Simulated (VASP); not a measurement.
Here is a VASP 6.6.1 calculation.

Contents of INCAR:

```
SYSTEM = NiN2
PREC = Accurate
ENCUT = 1330
EDIFF = 1E-6
ISMEAR = 0
SIGMA = 0.1
LREAL = .False.
LASPH = .True.
NELM = 120
ALGO = Normal
ISIF = 2
LWAVE = .False.
LCHARG = .False.
GGA = PE
NBANDS = 37
GGA_COMPAT = .False.
```

Contents of KPOINTS:

```
Automatic mesh
0
Gamma
  4 4 6
  0 0 0
```

File POSCAR:

```
NiN2
1.0
    3.7521231753      0.0000000000      0.0000000000
    0.0000000000      4.6318035590      0.0000000000
    0.0000000000      0.0000000000      2.8657805175
Ni N
2 4
Direct
    0.5000000000      0.5000000000      0.5000000000
    0.0000000000      0.0000000000      0.0000000000
    0.3674578402      0.9154561392      0.5000000000
    0.8674578402      0.5845438608      0.0000000000
    0.6325421598      0.0845438608      0.5000000000
    0.1325421598      0.4154561392      0.0000000000
```

Potentials or basis: VASP PAW PBE potentials, release 64 (Ni_sv_GW, N_h).

The run is started by

```bash
$ cat potpaw_PBE.64/Ni_sv_GW/POTCAR potpaw_PBE.64/N_h/POTCAR > POTCAR
$ mpirun -np 1 vasp_std > vasp.out
```

Q: Estimate the largest force.

A: 0.010 eV/Å.

Q: Predict the pressure.

A: 0.1 GPa.

Q: Estimate the band gap on the k mesh.

A: Zero (bands 28 and 29 overlap by 0.21 eV).

Stress tensor (GPa, compression positive):
```
 0.20  0.00  0.00
 0.00 -0.07  0.00
 0.00  0.00  0.15
```

Caveat: the k points lie up to 0.42 Å⁻¹ apart; the run has no spin polarisation. Spin polarisation is off, so any magnetic state and its effect on volume and gap are missing.

The PBE single point behind this (6 atoms in its input) took 9.2 min of wall time on one MPI rank of AMD EPYC 7R13 (Zen 3). The host was shared with other jobs, which can slow a run.
